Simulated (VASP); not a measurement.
A run of VASP 6.6.1 is set up as follows.

The input INCAR:

```
PREC     = Accurate       # precision mode
ENCUT    = 600            # plane-wave cutoff, eV
EDIFF    = 1E-6           # SCF threshold, eV
ISMEAR   = 0              # smearing method
SIGMA    = 0.02           # smearing width, eV
LREAL    = F              # projectors in reciprocal space
LASPH    = T              # aspherical terms in the spheres
NELM     = 120            # most SCF steps
ALGO     = Normal         # electronic algorithm
ISIF     = 2              # what is computed and relaxed
LWAVE    = F              # write WAVECAR
LCHARG   = F              # write CHGCAR
GGA      = PS             # functional
NBANDS   = 16             # bands
GGA_COMPAT= F
```

The input KPOINTS:

```
Automatic mesh
0
Gamma
  9 9 6
```

The input POSCAR:

```
BN
1.0
    2.5663988972      0.0000000000      0.0000000000
   -1.2831994486      2.2225666412      0.0000000000
    0.0000000000      0.0000000000      4.1981590417
B N
2 2
Direct
    0.3333333333      0.6666666667     -0.0003707767
    0.6666666667      0.3333333333      0.4996292233
    0.3333333333      0.6666666667      0.3743707767
    0.6666666667      0.3333333333      0.8743707767
```

Potentials or basis: VASP PAW PBE potentials, release 64 (B, N).

Launch:

```console
$ cat potpaw_PBE.64/B/POTCAR potpaw_PBE.64/N/POTCAR > POTCAR
$ mpirun -np 1 vasp_std > vasp.out
```

Predict the band gap on the k mesh.

5.03 eV (least direct gap 8.07 eV).

Predict the pressure.

-6.6 GPa.

Stress tensor (GPa, compression positive):
```
-10.05   0.00   0.00
  0.00 -10.05   0.00
  0.00   0.00   0.33
```

Caveat: the cell differs from its parent crystal (strained cell); the stress differs along the axes, from -10 to 0 GPa; the PAW data sets were made with another functional, which shifts forces and pressure a little. A k mesh can miss the band edges.

Timing: the PBEsol single point behind this (4 atoms in its input) took 18 s (wall time) on one MPI rank of Intel Xeon 8481C. The host was shared, so the time is rough.
